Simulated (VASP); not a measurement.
# Ba (Pm-3m) in VASP: single point with LDA

Aim: the single point of Ba with LDA.

Everything below comes from runs of VASP 6.6.1. Logs are shortened: lines on timing, memory, paths and dates and some standing lists are left out, and cuts for length are marked.

### Step 1. The cell of the first run

Symmetry: Pm-3m, No. 221, cubic system. The conventional cell has a = 4.064 Å, b = 4.064 Å, c = 4.064 Å, α = 90.00°, β = 90.00°, γ = 90.00°. Ba (site symmetry m-3m) has 6 Ba at 4.06 Å within 5.3 Å.

This isn't the form of Ba at room conditions, which is bcc.

### Step 2. Single point, LDA

File INCAR:

```
SYSTEM = Ba
PREC = Accurate
ENCUT = 500
EDIFF = 1E-6
ISMEAR = 0
SIGMA = 0.05
LREAL = .False.
LASPH = .True.
NELM = 120
ALGO = Normal
ISIF = 2
LWAVE = .False.
LCHARG = .False.
NBANDS = 11
GGA_COMPAT = .False.
```

File KPOINTS:

```
Automatic mesh
0
Gamma
  6 6 6
  0 0 0
```

File POSCAR:

```
Ba
1.0
    4.0636680000      0.0000000000      0.0000000000
    0.0000000000      4.0636680000      0.0000000000
    0.0000000000      0.0000000000      4.0636680000
Ba
1
Direct
    0.0000000000      0.0000000000      0.0000000000
```

Potentials or basis: VASP PAW LDA potentials, release 64 (Ba_sv).

The run is started by

```sh
$ cat potpaw_LDA.64/Ba_sv/POTCAR > POTCAR
$ mpirun -np 1 vasp_std > vasp.out
```

OUTCAR:

```text
SYSTEM = Ba
   PREC = Accurate
   ENCUT = 500
   EDIFF = 1E-6
   ISMEAR = 0
   LREAL = .False.
   LASPH = .True.
   NELM = 120
   ISIF = 2

 ion  position               nearest neighbor table
   1  0.000  0.000  0.000-

  LATTYP: Found a simple cubic cell.
 ALAT       =     4.0636680000

  Lattice vectors:

 A1 = (   4.0636680000,   0.0000000000,   0.0000000000)
 A2 = (   0.0000000000,   4.0636680000,   0.0000000000)
 A3 = (   0.0000000000,   0.0000000000,   4.0636680000)

Analysis of symmetry for initial positions (statically):
=====================================================================
 Subroutine PRICEL returns:
 Original cell was already a primitive cell.

 Routine SETGRP: Setting up the symmetry group for a
 simple cubic supercell.

 Subroutine GETGRP returns: Found 48 space group operations
 (whereof 48 operations were pure point group operations)
 out of a pool of 48 trial point group operations.

The static configuration has the point symmetry O_h .

Analysis of symmetry for dynamics (positions and initial velocities):
=====================================================================
 Subroutine PRICEL returns:
 Original cell was already a primitive cell.

 Routine SETGRP: Setting up the symmetry group for a
 simple cubic supercell.

 Subroutine GETGRP returns: Found 48 space group operations
 (whereof 48 operations were pure point group operations)
 out of a pool of 48 trial point group operations.

The dynamic configuration has the point symmetry O_h .

 Subroutine INISYM returns: Found 48 space group operations
 (whereof 48 operations are pure point group operations),
 and found     1 'primitive' translations

----------------------------------------------------------------------------------------

                                     Primitive cell

  volume of cell :      67.1050

  direct lattice vectors                    reciprocal lattice vectors
     4.063668000  0.000000000  0.000000000     0.246083095  0.000000000  0.000000000
     0.000000000  4.063668000  0.000000000     0.000000000  0.246083095  0.000000000
     0.000000000  0.000000000  4.063668000     0.000000000  0.000000000  0.246083095

  length of vectors
     4.063668000  4.063668000  4.063668000     0.246083095  0.246083095  0.246083095

  position of ions in fractional coordinates (direct lattice)
     0.000000000  0.000000000  0.000000000
[... 76 lines left out ...]
   NFREE  =      0    steps in history (QN), initial steepest desc. (CG)
   ISIF   =      2    stress and relaxation
   ISYM   =      2    0-nonsym 1-usesym 2-fastsym
   POTIM  = 0.5000    time-step for ionic-motion
   TEBEG  =    0.0;   TEEND  =   0.0 temperature during run
   PSTRESS=    0.0 pullay stress
   NELECT =      10.0000    total number of electrons
   NUPDOWN=      -1.0000    fix difference up-down
   EMIN   =  10.00;   EMAX   =-10.00  energy-range for DOS
   EFERMI =   0.00;   METHOD = LEGACY
   ISMEAR =     0;   SIGMA  =   0.05  broadening in eV -4-tet -1-fermi 0-gaus
   EFERMI_NEDOS =   21; number of points for ismear=-14 and -15
   IALGO  =     38    algorithm
   IMIX   =      4    mixing-type and parameters
     AMIX     =   0.40;   BMIX     =  1.00
     AMIX_MAG =   1.60;   BMIX_MAG =  1.00
  volume/ion in A,a.u.               =      67.10       452.85
  Fermi-wavevector in a.u.,A,eV,Ry     =   0.867940  1.640170 10.249550  0.753321
  Thomas-Fermi vector in A             =   1.986547
   LORBIT       =      0    0 simple, 1 ext, 2 COOP (PROOUT), +10 PAW based schemes
   GGA     = CA    functional components
   LHFCALC =     F    Hartree Fock is set to
   AEXX    =    0.0000 exact exchange contribution
   IVDW    =     0    specifies the selected vdW correction
   LEPSILON=     F    determine dielectric tensor
   LRPA    =     F    only Hartree local field effects (RPA)
 non-spin polarized calculation
 Gauss-broadening in eV      SIGMA  =   0.05
  energy-cutoff  :      500.00
  volume of cell :       67.10
 maximum number of plane-waves:      1743
 NGX is ok and might be reduce to    30

 number of electron      10.0000000 magnetization

 number of electron       9.9999999 magnetization

 Free energy of the ion-electron system (eV)
  ---------------------------------------------------
  ext. energy  EPLUGINS =         0.00000000
  ---------------------------------------------------
  free energy    TOTEN  =        -1.86521920 eV

  energy without entropy =       -1.86254963  energy(sigma->0) =       -1.86388442

 E-fermi :   1.2250     XC(G=0):  -7.3887

 val. band max:        1.2171233707   @ k =   0.5000   0.1667   0.1667
 cond. band min:       1.2708605036   @ k =   0.5000   0.1667   0.1667
 fundamental gap:      0.0537371329
 Fermi energy:         1.2249583146

 k-point     1 :       0.0000    0.0000    0.0000
  band No.  band energies     occupation
      1     -27.9838      2.00000
      2     -12.8955      2.00000
      3     -12.8955      2.00000
      4     -12.8955      2.00000
      5      -1.4117      2.00000
      6       1.1729      1.85931
      7       1.1729      1.85931
      8       5.6301      0.00000
      9       5.6301      0.00000
     10       5.6301      0.00000
     11       8.2806      0.00000
[... 253 lines left out ...]
 k-point    20 :       0.5000    0.5000    0.5000
  band No.  band energies     occupation
      1     -27.8573      2.00000
      2     -13.3148      2.00000
      3     -13.3148      2.00000
      4     -13.3148      2.00000
      5       1.1826      1.76905
      6       1.1826      1.76905
      7       1.1826      1.76905
      8       5.1355      0.00000
      9       7.0935      0.00000
     10       7.0942      0.00000
     11       7.1057      0.00000

------------------------ aborting loop because EDIFF is reached ----------------------------------------

  FORCE on cell =-STRESS in cart. coord.  units (eV):
  Direction    XX          YY          ZZ          XY          YZ          ZX
  --------------------------------------------------------------------------------------
  -------------------------------------------------------------------------------------
  Total       -0.6459667     -0.6459667     -0.6459667     -0.0000000     -0.0000000     -0.0000000
  in kB      -15.4228995    -15.4228995    -15.4228995     -0.0000000     -0.0000000     -0.0000000
  external PRESSURE =     -15.4228995 kB  Pullay stress =       0.0000000 kB

 VOLUME and BASIS-vectors are now :
 -----------------------------------------------------------------------------
  energy-cutoff  :      500.00
  volume of cell :       67.10
      direct lattice vectors                 reciprocal lattice vectors
     4.063668000  0.000000000  0.000000000     0.246083095  0.000000000  0.000000000
     0.000000000  4.063668000  0.000000000     0.000000000  0.246083095  0.000000000
     0.000000000  0.000000000  4.063668000     0.000000000  0.000000000  0.246083095

 POSITION                                       TOTAL-FORCE (eV/Angst)
 -----------------------------------------------------------------------------------
      0.00000      0.00000      0.00000         0.000000      0.000000      0.000000
 -----------------------------------------------------------------------------------
    total drift:                                0.000000      0.000000     -0.000000

  FREE ENERGIE OF THE ION-ELECTRON SYSTEM (eV)
  ---------------------------------------------------
  free  energy   TOTEN  =        -1.8652191975 eV

  energy  without entropy=       -1.8625496330  energy(sigma->0) =       -1.86388442
```

OSZICAR:

```text
N       E                     dE             d eps       ncg     rms          rms(c)
DAV:   1     0.513779594396E+02    0.51378E+02   -0.40623E+03   440   0.719E+02
DAV:   2     0.107186092875E+01   -0.50306E+02   -0.48838E+02   542   0.131E+02
DAV:   3    -0.175325264637E+01   -0.28251E+01   -0.28093E+01   580   0.311E+01
DAV:   4    -0.186995498860E+01   -0.11670E+00   -0.11650E+00   613   0.541E+00
DAV:   5    -0.187071148473E+01   -0.75650E-03   -0.75647E-03   584   0.450E-01    0.176E+00
DAV:   6    -0.186725318260E+01    0.34583E-02   -0.40496E-03   561   0.574E-01    0.103E+00
DAV:   7    -0.186516606990E+01    0.20871E-02   -0.79919E-03   637   0.776E-01    0.541E-02
DAV:   8    -0.186521856186E+01   -0.52492E-04   -0.15040E-04   646   0.646E-02    0.636E-03
DAV:   9    -0.186521919751E+01   -0.63565E-06   -0.32315E-06   580   0.101E-02
   1 F= -.18652192E+01 E0= -.18638844E+01  d E =-.266956E-02
```

It took 4.8 s on 1 thread of Intel Xeon (Emerald Rapids), shared host; peak memory 0.15 GiB.

Results:

```yaml
Free_energy: -1.8652 eV
Pressure: -1.5 GPa
Band_gap_on_the_k_mesh: zero (bands 5 and 6 overlap by 0.04 eV)
```

Levels at points of the mesh, in eV from the Fermi level:
```
           k point  band 2  band 3  band 4  band 5  band 6  band 7  band 8  band 9
(0.00, 0.00, 0.00)  -14.12  -14.12  -14.12   -2.64   -0.05   -0.05    4.41    4.41
(0.50, 0.00, 0.00)  -14.69  -14.07  -14.07   -0.90    0.46    0.64    2.38    2.38
(0.50, 0.50, 0.00)  -14.61  -14.61  -14.02   -0.89    0.43    2.82    2.82    2.97
(0.50, 0.50, 0.50)  -14.54  -14.54  -14.54   -0.04   -0.04   -0.04    3.91    5.87
```

Caveat: spin-orbit coupling is left out, which moves the levels of the heavy elements.

The gap in the log of VASP goes by the Fermi energy; the results here count the filled bands.